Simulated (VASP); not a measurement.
Runs of VASP 6.6.1 on GaAs. The structure is cubic, space group F-43m (No. 216). Conventional cell: a = 5.666 Å, b = 5.666 Å, c = 5.666 Å, α = 90.00°, β = 90.00°, γ = 90.00°. Within 3.2 Å of Ga (site symmetry -43m) lie 4 As at 2.45 Å. Within 3.2 Å of As (site symmetry -43m) lie 4 Ga at 2.45 Å. 

| level | k mesh | cutoff (eV) | grid for exact exchange (PRECFOCK) | screening parameter | gap on the mesh (eV) | pressure (GPa) |
| --- | --- | --- | --- | --- | --- | --- |
| PBE | 10 × 10 × 10 | 500 | - | - | 0.47 | 3.0 |
| PBE | 16 × 16 × 16 | 500 | - | - | 0.47 | 3.0 |
| PBE | 8 × 8 × 8 | 500 | - | - | 0.47 | 2.9 |
| PBE | 12 × 12 × 12 | 500 | - | - | 0.47 | 3.0 |
| HSE06 | 4 × 4 × 4 | 400 | Normal | 0.2079 1/Å | (a) | 0.5 |

Alike in all rows: task single point; potentials or basis VASP PAW PBE potentials, release 64 (Ga_d, As); no spin polarisation; cell as given; smearing gaussian 0.01 eV.

Problem. Fill in the values left out.

Solution. (a) 1.41.

Caveats: some runs use coarse meshes; the PAW data sets were made with another functional, which shifts forces and pressure a little (some runs).

A k mesh can miss the band edges, and the runs leave out spin-orbit coupling on As, Ga.

Wall times with 2 atoms in the input: PBE single point (4 runs), 16 to 74 s each; HSE06 single point, 4.3 min. They ran on one MPI rank of Intel Xeon Platinum 8375C (Ice Lake). Launch command: `mpirun -np 1 vasp_std > vasp.out`. The times give a sense of scale, and aren't a controlled comparison. The hosts were shared, so the times are rough.
